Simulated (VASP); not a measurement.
Input of a VASP 6.6.1 run:

Contents of INCAR:

```
ALGO = Normal
EDIFF = 1E-6
ENCUT = 520
GGA = PE
GGA_COMPAT = F
ISIF = 2
ISMEAR = -1
LASPH = T
LCHARG = F
LREAL = F
LWAVE = F
NBANDS = 86
NELECT = 130.0
NELM = 120
PREC = Accurate
SIGMA = 0.01
```

KPOINTS

```
k-points
0
Gamma
  1 1 1
```

POSCAR

```
AlSi12N16
1.0
    7.6633883341      0.0000000029      0.0000000000
   -3.8316941696      6.6366889750      0.0000000000
    0.0000000000      0.0000000000      5.8522780000
Si N Al
12 16 1
Direct
    0.2323219231      0.8243555968      0.3722855192
    0.4107697885      0.2347564061      0.1217883221
    0.8236837117      0.5886342607      0.1218092811
    0.1753457203      0.4079214513      0.3723368345
    0.5917595113      0.7673390987      0.3723038220
    0.7646170104      0.1760675854      0.1219214180
    0.2331957784      0.8246424747      0.8693035824
    0.4041306912      0.2287175546      0.6211699098
    0.8243482436      0.5955129854      0.6211931594
    0.1750779211      0.4085178523      0.8693067814
    0.5911653829      0.7664758881      0.8692222444
    0.7710657914      0.1753495292      0.6212694107
    0.3331467293      0.6665324484      0.3728756273
    0.6663237795      0.3332181672      0.1211557336
    0.9669640541      0.6714010763      0.3693029855
    0.3076077174      0.9682493371      0.1206644833
    0.6612123835      0.6929135169      0.1206354097
    0.3282914043      0.2955226326      0.3692889088
    0.0313614196      0.3387688023      0.1206728667
    0.7043697573      0.0327289401      0.3693443384
    0.3331613908      0.6665615816      0.8683836257
    0.6664852905      0.3331437797      0.6221558054
    0.9672477883      0.6730698662      0.8737364555
    0.2946497250      0.9659741423      0.6209105365
    0.6709813494      0.7048813355      0.6209119698
    0.3267330513      0.2942527304      0.8736786775
    0.0337443347      0.3287970056      0.6209277307
    0.7058394408      0.0324444602      0.8738305915
   -0.0011274970     -0.0004849212      0.1037540572
```

Potentials or basis: VASP PAW PBE potentials, release 64 (Si, N, Al).

Run with:

```bash
$ cat potpaw_PBE.64/Si/POTCAR potpaw_PBE.64/N/POTCAR potpaw_PBE.64/Al/POTCAR > POTCAR
$ mpirun -np 1 vasp_gam > vasp.out
```

(1) Estimate the largest force.

## Answers

(1) 0.026 eV/Å.

Caveat: the k points lie up to 1.07 Å⁻¹ apart; the cell carries a net charge on a neutralising background, which shifts energy and pressure.

Run time: the PBE single point behind this (29 atoms in its input) needed 51 s (wall time) on one MPI rank of Intel Xeon Platinum 8259CL (Skylake/Cascade Lake). The host was shared with other jobs.
